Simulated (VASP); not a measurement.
The system is Pd.

```xyz
1
Lattice="2.5510 0.0000 0.0000 0.0000 2.5510 0.0000 0.0000 0.0000 2.5510" Properties=species:S:1:pos:R:3 pbc="T T T"
Pd    0.0000    0.0000    0.0000
```

This isn't the form of Pd at room conditions, which is fcc.

```yaml
Program: VASP 6.6.1
Task: relaxation of cell and atoms
Functional: PBE
Potentials_or_basis: VASP PAW PBE potentials, release 64 (Pd)
Cutoff: 500 eV
k_mesh: 15 × 15 × 15
Occupations: fermi-dirac, width 0.08 eV
Spin: no spin polarisation
```

At the start: pressure 10.4 GPa; volume 16.60 Å³/atom.

Task: How do energy, volume and symmetry change on relaxing?

Result: Over 16 steps the energy falls by 37.1 meV/atom and the volume is 17.83 Å³/atom (+7.4 %); space group Pm-3m (No. 221, to 0.1 Å) before and after.

Step by step:
```csv
step,energy change (eV),largest force (eV/Å),pressure (GPa),volume (Å³)
1,0.0000,0.0000,10.43,16.60
2,0.0031,0.0000,-7.83,19.34
3,-0.0371,0.0000,-0.12,17.85
4,-0.0371,0.0000,0.06,17.82
5,-0.0371,0.0000,0.06,17.82
6,-0.0371,0.0000,0.05,17.82
7,-0.0371,0.0000,0.05,17.82
8,-0.0371,0.0000,0.05,17.82
9,-0.0371,0.0000,0.05,17.82
10,-0.0371,0.0000,0.05,17.82
11,-0.0371,0.0000,0.05,17.82
12,-0.0371,0.0000,0.05,17.82
13,-0.0371,0.0000,0.05,17.82
14,-0.0371,0.0000,0.05,17.82
15,-0.0371,0.0000,0.05,17.82
16,-0.0371,0.0000,0.04,17.83
```

Final structure:
```
Pd
1.0
     2.61226    0.00000    0.00000
     0.00000    2.61226    0.00000
     0.00000    0.00000    2.61226
Pd
1
Cartesian
  0.0000 0.0000 0.0000
```

Run time: the PBE cell relaxation behind this took 60 s on one MPI rank of Intel Xeon (Emerald Rapids). Launch command: `mpirun -np 1 vasp_std > vasp.out`. The host was shared with other jobs, which can slow a run.
